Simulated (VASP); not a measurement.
# Al2Ni in VASP: notebook

The runs below take Al2Ni through single point, relaxation of cell and atoms, with PBE.

Program: VASP 6.6.1. These are calculated values, not measurements. Logs are shortened: lines on timing, memory, paths and dates and some standing lists are left out, and cuts for length are marked.

## Step 1: The cell of the first run

It takes space group P-3m1 (No. 164, trigonal). The conventional cell has a = 2.809 Å, b = 2.809 Å, c = 6.096 Å, α = 90.00°, β = 90.00°, γ = 120.00°. Within 3.3 Å of Al (site symmetry 3m) lie 3 Ni at 2.48 Å and 9 Al at 2.81 to 2.85 Å. Within 3.3 Å of Ni (site symmetry -3m) lie 6 Al at 2.48 Å and 6 Ni at 2.81 Å.

## Step 2: Single point, PBE

Input file INCAR:

```
ALGO = Fast ; EDIFF = 1E-7
ENCUT = 520 ; GGA = PE
ISIF = 2 ; ISMEAR = 0
LASPH = T ; LCHARG = T
LELF = T ; LREAL = F
LVHAR = T ; LWAVE = F
NBANDS = 15 ; NELM = 60
PREC = Accurate ; SIGMA = 0.1
```

Input file KPOINTS:

```
k-points
0
Gamma
  18 18 8
```

Input file POSCAR:

```
Al2Ni
1.0
    2.8092229352      0.0000000000      0.0000000000
   -1.4046114676      2.4328584268      0.0000000000
    0.0000000000      0.0000000000      6.0960840904
Al Ni
2 1
Direct
    0.3333333333      0.6666666667      0.6922886104
    0.6666666667      0.3333333333      0.3077113896
    0.0000000000      0.0000000000      0.0000000000
```

Potentials or basis: VASP PAW PBE potentials, release 64 (Al, Ni).

Command:

```sh
> cat potpaw_PBE.64/Al/POTCAR potpaw_PBE.64/Ni/POTCAR > POTCAR
> mpirun -np 1 vasp_std > vasp.out
```

OUTCAR:

```text
EDIFF = 1E-7
   ENCUT = 520
   GGA = PE
   ISIF = 2
   ISMEAR = 0
   LASPH = T
   LREAL = F
   NELM = 60
   PREC = Accurate

 ion  position               nearest neighbor table
   1  0.333  0.667  0.692-   3 2.48   3 2.48   3 2.48   2 2.85   2 2.85   2 2.85
   2  0.667  0.333  0.308-   3 2.48   3 2.48   3 2.48   1 2.85   1 2.85   1 2.85
   3  0.000  0.000  0.000-   1 2.48   2 2.48   2 2.48   1 2.48   2 2.48   1 2.48

  LATTYP: Found a hexagonal cell.
 ALAT       =     2.8092229352
 C/A-ratio  =     2.1700250322

  Lattice vectors:

 A1 = (   2.8092229352,   0.0000000000,   0.0000000000)
 A2 = (  -1.4046114676,   2.4328584268,   0.0000000000)
 A3 = (   0.0000000000,   0.0000000000,   6.0960840904)

Analysis of symmetry for initial positions (statically):
=====================================================================
 Subroutine PRICEL returns:
 Original cell was already a primitive cell.

 Routine SETGRP: Setting up the symmetry group for a
 hexagonal supercell.

 Subroutine GETGRP returns: Found 12 space group operations
 (whereof 12 operations were pure point group operations)
 out of a pool of 24 trial point group operations.

The static configuration has the point symmetry D_3d.

Analysis of symmetry for dynamics (positions and initial velocities):
=====================================================================
 Subroutine PRICEL returns:
 Original cell was already a primitive cell.

 Routine SETGRP: Setting up the symmetry group for a
 hexagonal supercell.

 Subroutine GETGRP returns: Found 12 space group operations
 (whereof 12 operations were pure point group operations)
 out of a pool of 24 trial point group operations.

The dynamic configuration has the point symmetry D_3d.

 Subroutine INISYM returns: Found 12 space group operations
 (whereof 12 operations are pure point group operations),
 and found     1 'primitive' translations

----------------------------------------------------------------------------------------

                                     Primitive cell

  volume of cell :      41.6633

  direct lattice vectors                    reciprocal lattice vectors
     2.809222935  0.000000000  0.000000000     0.355970325  0.205519563  0.000000000
    -1.404611468  2.432858427  0.000000000     0.000000000  0.411039125  0.000000000
     0.000000000  0.000000000  6.096084090     0.000000000  0.000000000  0.164039732

  length of vectors
     2.809222935  2.809222935  6.096084090     0.411039125  0.411039125  0.164039732

  position of ions in fractional coordinates (direct lattice)
     0.333333333  0.666666667  0.692288610
     0.666666667  0.333333333  0.307711390
     0.000000000  0.000000000  0.000000000

  ion indices of the primitive-cell ions
   primitive index   ion index
                 1           1
                 2           2
                 3           3

----------------------------------------------------------------------------------------

 KPOINTS: k-points

Automatic generation of k-mesh.
 Grid dimensions read from file:
 generate k-points for:   18   18    8

 Generating k-lattice:

  Cartesian coordinates                     Fractional coordinates (reciprocal lattice)
     0.019776129  0.011417753  0.000000000     0.055555556  0.000000000  0.000000000
     0.000000000  0.022835507  0.000000000     0.000000000  0.055555556  0.000000000
     0.000000000  0.000000000  0.020504966     0.000000000  0.000000000  0.125000000

  Length of vectors
     0.022835507  0.022835507  0.020504966

  Shift w.r.t. Gamma in fractional coordinates (k-lattice)
     0.000000000  0.000000000  0.000000000

 Subroutine IBZKPT returns following result:
 ===========================================

 Found    266 irreducible k-points:

 Following reciprocal coordinates:
            Coordinates               Weight
  0.000000  0.000000  0.000000      1.000000
  0.055556  0.000000  0.000000      6.000000
  0.111111  0.000000  0.000000      6.000000
  0.166667  0.000000  0.000000      6.000000
  0.222222 -0.000000  0.000000      6.000000
  0.277778 -0.000000  0.000000      6.000000
[... 16 lines left out ...]
  0.333333  0.111111  0.000000     12.000000
  0.388889  0.111111  0.000000     12.000000
 [... further k-points ...]
   k-points           NKPTS =    266   k-points in BZ     NKDIM =    266   number of bands    NBANDS=     15
   number of dos      NEDOS =    301   number of ions     NIONS =      3
   total plane-waves  NPLWV =  27648
   dimension x,y,z NGX =    24 NGY =   24 NGZ =   48
   dimension x,y,z NGXF=    48 NGYF=   48 NGZF=   96
   ions per type =               2   1
   NGX,Y,Z   is equivalent  to a cutoff of  14.20, 14.20, 13.09 a.u.
   NGXF,Y,Z  is equivalent  to a cutoff of  28.41, 28.41, 26.18 a.u.
 SYSTEM =  unknown system
   PREC   = accura    normal or accurate (medium, high low for compatibility)
   ISTART =      0    job   : 0-new  1-cont  2-samecut
   ICHARG =      2    charge: 1-file 2-atom 10-const
   ISPIN  =      1    spin polarized calculation?
   LNONCOLLINEAR =      F non collinear calculations
   LSORBIT =      F    spin-orbit coupling
   LASPH  =      T    aspherical Exc in radial PAW
   ENCUT  =  520.0 eV  38.22 Ry    6.18 a.u.   5.22  5.22 11.33*2*pi/ulx,y,z
   NELM   =     60;   NELMIN=  2; NELMDL= -5     # of ELM steps
   EDIFF  = 0.1E-06   stopping-criterion for ELM
   LREAL  =      F    real-space projection
   EDIFFG = 0.1E-05   stopping-criterion for IOM
   NSW    =      0    number of steps for IOM
   IBRION =     -1    ionic relax: 0-MD 1-quasi-New 2-CG
   NFREE  =      0    steps in history (QN), initial steepest desc. (CG)
   ISIF   =      2    stress and relaxation
   ISYM   =      2    0-nonsym 1-usesym 2-fastsym
   POTIM  = 0.5000    time-step for ionic-motion
   TEBEG  =    0.0;   TEEND  =   0.0 temperature during run
   PSTRESS=    0.0 pullay stress
   NELECT =      16.0000    total number of electrons
   NUPDOWN=      -1.0000    fix difference up-down
   EMIN   =  10.00;   EMAX   =-10.00  energy-range for DOS
   EFERMI =   0.00;   METHOD = LEGACY
   ISMEAR =     0;   SIGMA  =   0.10  broadening in eV -4-tet -1-fermi 0-gaus
   EFERMI_NEDOS =   21; number of points for ismear=-14 and -15
   IALGO  =     68    algorithm
   IMIX   =      4    mixing-type and parameters
     AMIX     =   0.40;   BMIX     =  1.00
     AMIX_MAG =   1.60;   BMIX_MAG =  1.00
  volume/ion in A,a.u.               =      13.89        93.72
  Fermi-wavevector in a.u.,A,eV,Ry     =   1.189954  2.248687 19.265720  1.415990
  Thomas-Fermi vector in A             =   2.326050
   LORBIT       =      0    0 simple, 1 ext, 2 COOP (PROOUT), +10 PAW based schemes
   GGA     = PE    functional components
   LHFCALC =     F    Hartree Fock is set to
   AEXX    =    0.0000 exact exchange contribution
   IVDW    =     0    specifies the selected vdW correction
   LEPSILON=     F    determine dielectric tensor
   LRPA    =     F    only Hartree local field effects (RPA)
 non-spin polarized calculation
 RMM-DIIS sequential band-by-band and
 Gauss-broadening in eV      SIGMA  =   0.10
  energy-cutoff  :      520.00
  volume of cell :       41.66
 maximum number of plane-waves:      1139
 NGX is ok and might be reduce to    24
   NGX = 11   NGY = 11   NGZ = 23

 number of electron      16.0000004 magnetization

 Free energy of the ion-electron system (eV)
  ---------------------------------------------------
  ext. energy  EPLUGINS =         0.00000000
  ---------------------------------------------------
  free energy    TOTEN  =       -13.89258368 eV

  energy without entropy =      -13.88569753  energy(sigma->0) =      -13.88914060

 E-fermi :   8.6556     XC(G=0): -11.1641

 val. band max:        8.6445536083   @ k =   0.2778   0.2222   0.0000
 cond. band min:       8.6613486453   @ k =   0.3889   0.2222   0.2500
 fundamental gap:      0.0167950369
 Fermi energy:         8.6555916245

 k-point     1 :       0.0000    0.0000    0.0000
  band No.  band energies     occupation
      1      -2.2121      2.00000
      2       1.3578      2.00000
      3       2.4122      2.00000
      4       6.1694      2.00000
      5       6.9055      2.00000
      6       6.9055      2.00000
      7       7.2175      2.00000
      8       7.2175      2.00000
      9      12.9640      0.00000
     10      15.3414      0.00000
     11      20.5131      0.00000
     12      20.5131      0.00000
     13      20.8844      0.00000
     14      20.8844      0.00000
     15      23.3878      0.00000

 k-point     2 :       0.0556    0.0000    0.0000
  band No.  band energies     occupation
      1      -2.1344      2.00000
      2       1.4236      2.00000
      3       2.4908      2.00000
      4       6.1867      2.00000
      5       6.8765      2.00000
      6       6.9315      2.00000
      7       7.1970      2.00000
      8       7.2112      2.00000
      9      13.0543      0.00000
     10      15.3771      0.00000
     11      19.0147      0.00000
     12      19.5792      0.00000
     13      20.9334      0.00000
     14      21.8712      0.00000
     15      22.1793      0.00000
[... 365 lines left out ...]
      3       5.5176      2.00000
      4       6.0248      2.00000
      5       6.5979      2.00000
      6       6.7579      2.00000
      7       7.1710      2.00000
      8       8.0826      2.00000
      9       8.5188      1.94702
     10      11.5827      0.00000
     11      12.7706      0.00000
     12      13.2518      0.00000
     13      16.2409      0.00000
     14      17.3542      0.00000
     15      17.9188      0.00000

 k-point    24 :       0.3889    0.1111    0.0000
  band No.  band energies     occupation
      1       2.7352      2.00000
      2       4.6341      2.00000
      3       5.0094      2.00000
      4       5.8784      2.00000
      5       6.5309      2.00000
      6       7.2049      2.00000
      7       7.3470      2.00000
      8       7.8100      2.00000
      9       8.5940      1.61630
     10      10.7024      0.00000
     11      11.5176      0.00000
     12      12.8568      0.00000
     13      16.1035      0.00000
     14      17.5526      0.00000
     15      18.4293      0.00000

 [... further k-points ...]

------------------------ aborting loop because EDIFF is reached ----------------------------------------

  FORCE on cell =-STRESS in cart. coord.  units (eV):
  Direction    XX          YY          ZZ          XY          YZ          ZX
  --------------------------------------------------------------------------------------
  -------------------------------------------------------------------------------------
  Total        0.0254241      0.0254241      0.0147640      0.0000000      0.0000000      0.0000000
  in kB        0.9776939      0.9776939      0.5677560      0.0000000      0.0000000      0.0000000
  external PRESSURE =       0.8410479 kB  Pullay stress =       0.0000000 kB

 VOLUME and BASIS-vectors are now :
 -----------------------------------------------------------------------------
  energy-cutoff  :      520.00
  volume of cell :       41.66
      direct lattice vectors                 reciprocal lattice vectors
     2.809222935  0.000000000  0.000000000     0.355970325  0.205519563  0.000000000
    -1.404611468  2.432858427  0.000000000     0.000000000  0.411039125  0.000000000
     0.000000000  0.000000000  6.096084090     0.000000000  0.000000000  0.164039732

 POSITION                                       TOTAL-FORCE (eV/Angst)
 -----------------------------------------------------------------------------------
     -0.00000      1.62191      4.22025         0.000000     -0.000000      0.001734
      1.40461      0.81095      1.87583         0.000000     -0.000000     -0.001734
      0.00000      0.00000      0.00000        -0.000000      0.000000      0.000000
 -----------------------------------------------------------------------------------
    total drift:                               -0.000000     -0.000000      0.000000

  FREE ENERGIE OF THE ION-ELECTRON SYSTEM (eV)
  ---------------------------------------------------
  free  energy   TOTEN  =       -13.8925836793 eV

  energy  without entropy=      -13.8856975305  energy(sigma->0) =      -13.88914060
```

Wall time 3.5 min (1 thread of Intel Xeon Platinum 8488C (Sapphire Rapids), shared host); peak memory 0.29 GiB.

Results:

| Item | Value |
| --- | --- |
| Free energy | -13.8926 eV |
| Pressure | 0.1 GPa |
| Band gap on the k mesh | zero (bands 8 and 9 overlap by 1.34 eV) |

Levels at points of the mesh, in eV from the Fermi level:
| k point | band 4 | band 5 | band 6 | band 7 | band 8 | band 9 | band 10 | band 11 | band 12 | band 13 |
| --- | --- | --- | --- | --- | --- | --- | --- | --- | --- | --- |
| (0.00, 0.00, 0.00) | -2.49 | -1.75 | -1.75 | -1.44 | -1.44 | 4.31 | 6.69 | 11.86 | 11.86 | 12.23 |
| (0.50, 0.00, 0.00) | -2.86 | -1.76 | -1.68 | -1.18 | -0.63 | -0.45 | 1.66 | 2.11 | 6.55 | 8.36 |
| (0.00, 0.00, 0.50) | -2.49 | -1.75 | -1.75 | -1.44 | -1.44 | 0.58 | 11.36 | 12.20 | 12.20 | 12.59 |
| (0.50, 0.00, 0.50) | -3.09 | -2.64 | -2.01 | -1.76 | -0.63 | 0.35 | 3.40 | 4.58 | 5.43 | 6.57 |

Spin polarisation is off, so any magnetic state and its effect on volume and gap are missing.

(Continued in part 2 of 3.)
